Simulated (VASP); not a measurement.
# Zr3Si (Fm-3m) in VASP: single point with PBE

Aim: the single point of Zr3Si with PBE.

Program: VASP 6.6.1. These are calculated values, not measurements. Logs are shortened: lines on timing, memory, paths and dates and some standing lists are left out, and cuts for length are marked.

### Step 1. The cell of the first run

The structure is cubic, space group Fm-3m (No. 225). The conventional cell has a = 6.535 Å, b = 6.535 Å, c = 6.535 Å, α = 90.00°, β = 90.00°, γ = 90.00°. Zr (site symmetry -43m) has 10 Zr at 2.83 to 3.27 Å and 4 Si at 2.83 Å within 3.7 Å. Within 3.7 Å of Zr (site symmetry m-3m) lie 8 Zr at 2.83 Å and 6 Si at 3.27 Å. Si (site symmetry m-3m) has 14 Zr at 2.83 to 3.27 Å within 3.7 Å.

The cell was generated, and may not be a known phase.

### Step 2. Single point, PBE

INCAR

```
PREC = Accurate
ENCUT = 500
EDIFF = 1E-6
ISMEAR = 0
SIGMA = 0.1
LREAL = False
LASPH = True
NELM = 120
ALGO = Normal
ISIF = 2
LWAVE = False
LCHARG = True
GGA = PE
LELF = True
LVHAR = True
NBANDS = 28
GGA_COMPAT = False
```

KPOINTS

```
Automatic mesh
0
Gamma
  4 4 4
```

POSCAR

```
Zr3Si
1.0
    0.0000000000      3.2676918600      3.2676918600
    3.2676918600      0.0000000000      3.2676918600
    3.2676918600      3.2676918600      0.0000000000
Zr Si
3 1
Direct
    0.7500000000      0.7500000000      0.7500000000
    0.2500000000      0.2500000000      0.2500000000
    0.0000000000      0.0000000000      0.0000000000
    0.5000000000      0.5000000000      0.5000000000
```

Potentials or basis: VASP PAW PBE potentials, release 64 (Zr_sv, Si).

Command:

```bash
$ cat potpaw_PBE.64/Zr_sv/POTCAR potpaw_PBE.64/Si/POTCAR > POTCAR
$ mpirun -np 1 vasp_std > vasp.out
```

OUTCAR:

```text
PREC = Accurate
   ENCUT = 500
   EDIFF = 1E-6
   ISMEAR = 0
   LREAL = False
   LASPH = True
   NELM = 120
   ISIF = 2
   GGA = PE

 ion  position               nearest neighbor table
   1  0.750  0.750  0.750-   3 2.83   4 2.83   4 2.83   4 2.83   4 2.83   3 2.83   3 2.83   3 2.83
                             2 3.27   2 3.27   2 3.27   2 3.27   2 3.27   2 3.27
   2  0.250  0.250  0.250-   3 2.83   4 2.83   3 2.83   3 2.83   3 2.83   4 2.83   4 2.83   4 2.83
                             1 3.27   1 3.27   1 3.27   1 3.27   1 3.27   1 3.27
   3  0.000  0.000  0.000-   1 2.83   2 2.83   1 2.83   1 2.83   1 2.83   2 2.83   2 2.83   2 2.83
                             4 3.27   4 3.27   4 3.27   4 3.27   4 3.27   4 3.27
   4  0.500  0.500  0.500-   1 2.83   2 2.83   2 2.83   2 2.83   2 2.83   1 2.83   1 2.83   1 2.83
                             3 3.27   3 3.27   3 3.27   3 3.27   3 3.27   3 3.27

  LATTYP: Found a face centered cubic cell.
 ALAT       =     6.5353837200

  Lattice vectors:

 A1 = (   0.0000000000,   3.2676918600,   3.2676918600)
 A2 = (   3.2676918600,   0.0000000000,   3.2676918600)
 A3 = (   3.2676918600,   3.2676918600,   0.0000000000)

Analysis of symmetry for initial positions (statically):
=====================================================================
 Subroutine PRICEL returns:
 Original cell was already a primitive cell.

 Routine SETGRP: Setting up the symmetry group for a
 face centered cubic supercell.

 Subroutine GETGRP returns: Found 48 space group operations
 (whereof 48 operations were pure point group operations)
 out of a pool of 48 trial point group operations.

The static configuration has the point symmetry O_h .

Analysis of symmetry for dynamics (positions and initial velocities):
=====================================================================
 Subroutine PRICEL returns:
 Original cell was already a primitive cell.

 Routine SETGRP: Setting up the symmetry group for a
 face centered cubic supercell.

 Subroutine GETGRP returns: Found 48 space group operations
 (whereof 48 operations were pure point group operations)
 out of a pool of 48 trial point group operations.

The dynamic configuration has the point symmetry O_h .

 Subroutine INISYM returns: Found 48 space group operations
 (whereof 48 operations are pure point group operations),
 and found     1 'primitive' translations

----------------------------------------------------------------------------------------

                                     Primitive cell

  volume of cell :      69.7836

  direct lattice vectors                    reciprocal lattice vectors
     0.000000000  3.267691860  3.267691860    -0.153013204  0.153013204  0.153013204
     3.267691860  0.000000000  3.267691860     0.153013204 -0.153013204  0.153013204
     3.267691860  3.267691860  0.000000000     0.153013204  0.153013204 -0.153013204

  length of vectors
     4.621214146  4.621214146  4.621214146     0.265026643  0.265026643  0.265026643

  position of ions in fractional coordinates (direct lattice)
     0.750000000  0.750000000  0.750000000
     0.250000000  0.250000000  0.250000000
     0.000000000  0.000000000  0.000000000
     0.500000000  0.500000000  0.500000000

  ion indices of the primitive-cell ions
   primitive index   ion index
                 1           1
                 2           2
                 3           3
                 4           4

----------------------------------------------------------------------------------------

 KPOINTS: Automatic mesh

Automatic generation of k-mesh.
 Grid dimensions read from file:
 generate k-points for:    4    4    4

 Generating k-lattice:

  Cartesian coordinates                     Fractional coordinates (reciprocal lattice)
    -0.038253301  0.038253301  0.038253301     0.250000000  0.000000000  0.000000000
     0.038253301 -0.038253301  0.038253301     0.000000000  0.250000000  0.000000000
     0.038253301  0.038253301 -0.038253301     0.000000000  0.000000000  0.250000000

  Length of vectors
     0.066256661  0.066256661  0.066256661

  Shift w.r.t. Gamma in fractional coordinates (k-lattice)
     0.000000000  0.000000000  0.000000000

 Subroutine IBZKPT returns following result:
 ===========================================

 Found      8 irreducible k-points:

 Following reciprocal coordinates:
            Coordinates               Weight
  0.000000  0.000000  0.000000      1.000000
  0.250000  0.000000  0.000000      8.000000
  0.500000  0.000000  0.000000      4.000000
  0.250000  0.250000  0.000000      6.000000
  0.500000  0.250000  0.000000     24.000000
 -0.250000  0.250000  0.000000     12.000000
  0.500000  0.500000  0.000000      3.000000
 -0.250000  0.500000  0.250000      6.000000
   k-points           NKPTS =      8   k-points in BZ     NKDIM =      8   number of bands    NBANDS=     28
   number of dos      NEDOS =    301   number of ions     NIONS =      4
   total plane-waves  NPLWV =  46656
   dimension x,y,z NGX =    36 NGY =   36 NGZ =   36
   dimension x,y,z NGXF=    72 NGYF=   72 NGZF=   72
   ions per type =               3   1
   NGX,Y,Z   is equivalent  to a cutoff of  12.95, 12.95, 12.95 a.u.
   NGXF,Y,Z  is equivalent  to a cutoff of  25.90, 25.90, 25.90 a.u.
 SYSTEM =  unknown system
   PREC   = accura    normal or accurate (medium, high low for compatibility)
   ISTART =      0    job   : 0-new  1-cont  2-samecut
   ICHARG =      2    charge: 1-file 2-atom 10-const
   ISPIN  =      1    spin polarized calculation?
   LNONCOLLINEAR =      F non collinear calculations
   LSORBIT =      F    spin-orbit coupling
   LASPH  =      T    aspherical Exc in radial PAW
   ENCUT  =  500.0 eV  36.75 Ry    6.06 a.u.   8.43  8.43  8.43*2*pi/ulx,y,z
   NELM   =    120;   NELMIN=  2; NELMDL= -5     # of ELM steps
   EDIFF  = 0.1E-05   stopping-criterion for ELM
   LREAL  =      F    real-space projection
   EDIFFG = 0.1E-04   stopping-criterion for IOM
   NSW    =      0    number of steps for IOM
   IBRION =     -1    ionic relax: 0-MD 1-quasi-New 2-CG
   NFREE  =      0    steps in history (QN), initial steepest desc. (CG)
   ISIF   =      2    stress and relaxation
   ISYM   =      2    0-nonsym 1-usesym 2-fastsym
   POTIM  = 0.5000    time-step for ionic-motion
   TEBEG  =    0.0;   TEEND  =   0.0 temperature during run
   PSTRESS=    0.0 pullay stress
   NELECT =      40.0000    total number of electrons
   NUPDOWN=      -1.0000    fix difference up-down
   EMIN   =  10.00;   EMAX   =-10.00  energy-range for DOS
   EFERMI =   0.00;   METHOD = LEGACY
   ISMEAR =     0;   SIGMA  =   0.10  broadening in eV -4-tet -1-fermi 0-gaus
   EFERMI_NEDOS =   21; number of points for ismear=-14 and -15
   IALGO  =     38    algorithm
   IMIX   =      4    mixing-type and parameters
     AMIX     =   0.40;   BMIX     =  1.00
     AMIX_MAG =   1.60;   BMIX_MAG =  1.00
  volume/ion in A,a.u.               =      17.45       117.73
  Fermi-wavevector in a.u.,A,eV,Ry     =   1.359911  2.569859 25.162032  1.849357
  Thomas-Fermi vector in A             =   2.486618
   LORBIT       =      0    0 simple, 1 ext, 2 COOP (PROOUT), +10 PAW based schemes
   GGA     = PE    functional components
   LHFCALC =     F    Hartree Fock is set to
   AEXX    =    0.0000 exact exchange contribution
   IVDW    =     0    specifies the selected vdW correction
   LEPSILON=     F    determine dielectric tensor
   LRPA    =     F    only Hartree local field effects (RPA)
 non-spin polarized calculation
 Gauss-broadening in eV      SIGMA  =   0.10
  energy-cutoff  :      500.00
  volume of cell :       69.78
 maximum number of plane-waves:      1807
 NGX is ok and might be reduce to    36
   NGX = 17   NGY = 17   NGZ = 17

 number of electron      40.0000001 magnetization

 Free energy of the ion-electron system (eV)
  ---------------------------------------------------
  ext. energy  EPLUGINS =         0.00000000
  ---------------------------------------------------
  free energy    TOTEN  =       -31.06080551 eV

  energy without entropy =      -31.02411123  energy(sigma->0) =      -31.04245837

 E-fermi :  11.2911     XC(G=0): -11.9746

 val. band max:       11.2269199677   @ k =   0.2500   0.0000   0.0000
 cond. band min:      11.3394032891   @ k =   0.5000   0.0000   0.0000
 fundamental gap:      0.1124833214
 Fermi energy:        11.2910784802

 k-point     1 :       0.0000    0.0000    0.0000
  band No.  band energies     occupation
      1     -37.0371      2.00000
      2     -36.7551      2.00000
      3     -36.4084      2.00000
      4     -15.3357      2.00000
      5     -15.3357      2.00000
      6     -15.3357      2.00000
[... 20 lines left out ...]
     27      16.1319      0.00000
     28      16.7067      0.00000

 k-point     2 :       0.2500    0.0000    0.0000
  band No.  band energies     occupation
      1     -36.9760      2.00000
      2     -36.7735      2.00000
      3     -36.4548      2.00000
      4     -15.5143      2.00000
      5     -15.4841      2.00000
      6     -15.4841      2.00000
[... 20 lines left out ...]
     27      15.7693      0.00000
     28      16.0910      0.00000

 k-point     3 :       0.5000    0.0000    0.0000
  band No.  band energies     occupation
      1     -36.8785      2.00000
      2     -36.8181      2.00000
      3     -36.5115      2.00000
      4     -15.5667      2.00000
      5     -15.5667      2.00000
      6     -15.4782      2.00000
[... 20 lines left out ...]
     27      15.1476      0.00000
     28      15.8866      0.00000

 k-point     4 :       0.2500    0.2500    0.0000
  band No.  band energies     occupation
      1     -36.9560      2.00000
      2     -36.7754      2.00000
      3     -36.4740      2.00000
      4     -15.6585      2.00000
      5     -15.6585      2.00000
      6     -15.3292      2.00000
[... 20 lines left out ...]
     27      15.6819      0.00000
     28      16.6418      0.00000

 k-point     5 :       0.5000    0.2500    0.0000
  band No.  band energies     occupation
      1     -36.8625      2.00000
      2     -36.8050      2.00000
      3     -36.5417      2.00000
      4     -15.7206      2.00000
      5     -15.7111      2.00000
      6     -15.3745      2.00000
[... 20 lines left out ...]
     27      15.3949      0.00000
     28      15.7518      0.00000

 k-point     6 :      -0.2500    0.2500    0.0000
  band No.  band energies     occupation
      1     -36.8963      2.00000
      2     -36.7964      2.00000
      3     -36.5153      2.00000
      4     -15.6433      2.00000
      5     -15.5836      2.00000
      6     -15.5090      2.00000
[... 20 lines left out ...]
     27      16.2527      0.00000
     28      16.3980      0.00000

 k-point     7 :       0.5000    0.5000    0.0000
  band No.  band energies     occupation
      1     -36.8387      2.00000
      2     -36.7956      2.00000
      3     -36.5758      2.00000
      4     -15.8318      2.00000
      5     -15.8318      2.00000
      6     -15.3215      2.00000
[... 20 lines left out ...]
     27      15.5838      0.00000
     28      15.9202      0.00000

 k-point     8 :      -0.2500    0.5000    0.2500
  band No.  band energies     occupation
      1     -36.8172      2.00000
      2     -36.8172      2.00000
      3     -36.5758      2.00000
      4     -15.8617      2.00000
      5     -15.4850      2.00000
      6     -15.4850      2.00000
[... 20 lines left out ...]
     27      14.4762      0.00000
     28      14.4762      0.00000

------------------------ aborting loop because EDIFF is reached ----------------------------------------

  FORCE on cell =-STRESS in cart. coord.  units (eV):
  Direction    XX          YY          ZZ          XY          YZ          ZX
  --------------------------------------------------------------------------------------
  -------------------------------------------------------------------------------------
  Total        8.4803312      8.4803312      8.4803312      0.0000000      0.0000000      0.0000000
  in kB      194.7018655    194.7018655    194.7018655      0.0000000      0.0000000      0.0000000
  external PRESSURE =     194.7018655 kB  Pullay stress =       0.0000000 kB

 VOLUME and BASIS-vectors are now :
 -----------------------------------------------------------------------------
  energy-cutoff  :      500.00
  volume of cell :       69.78
      direct lattice vectors                 reciprocal lattice vectors
     0.000000000  3.267691860  3.267691860    -0.153013204  0.153013204  0.153013204
     3.267691860  0.000000000  3.267691860     0.153013204 -0.153013204  0.153013204
     3.267691860  3.267691860  0.000000000     0.153013204  0.153013204 -0.153013204

 POSITION                                       TOTAL-FORCE (eV/Angst)
 -----------------------------------------------------------------------------------
      4.90154      4.90154      4.90154        -0.000000     -0.000000     -0.000000
      1.63385      1.63385      1.63385         0.000000      0.000000      0.000000
      0.00000      0.00000      0.00000         0.000000      0.000000      0.000000
      3.26769      3.26769      3.26769         0.000000      0.000000      0.000000
 -----------------------------------------------------------------------------------
    total drift:                                0.000000      0.000000      0.000000

  FREE ENERGIE OF THE ION-ELECTRON SYSTEM (eV)
  ---------------------------------------------------
  free  energy   TOTEN  =       -31.0608055141 eV

  energy  without entropy=      -31.0241112266  energy(sigma->0) =      -31.04245837
```

It took 22 s on 1 thread of Intel Xeon 8481C, shared host; peak memory 0.2 GiB.

Results:

```yaml
Free_energy: -31.0608 eV
Pressure: 19.5 GPa
Band_gap_on_the_k_mesh: zero (bands 20 and 21 overlap by 0.90 eV)
```

Caveat: the k points lie up to 0.42 Å⁻¹ apart, too coarse for converged energies and pressures of a metal.

The gap in the log of VASP goes by the Fermi energy; the results here count the filled bands.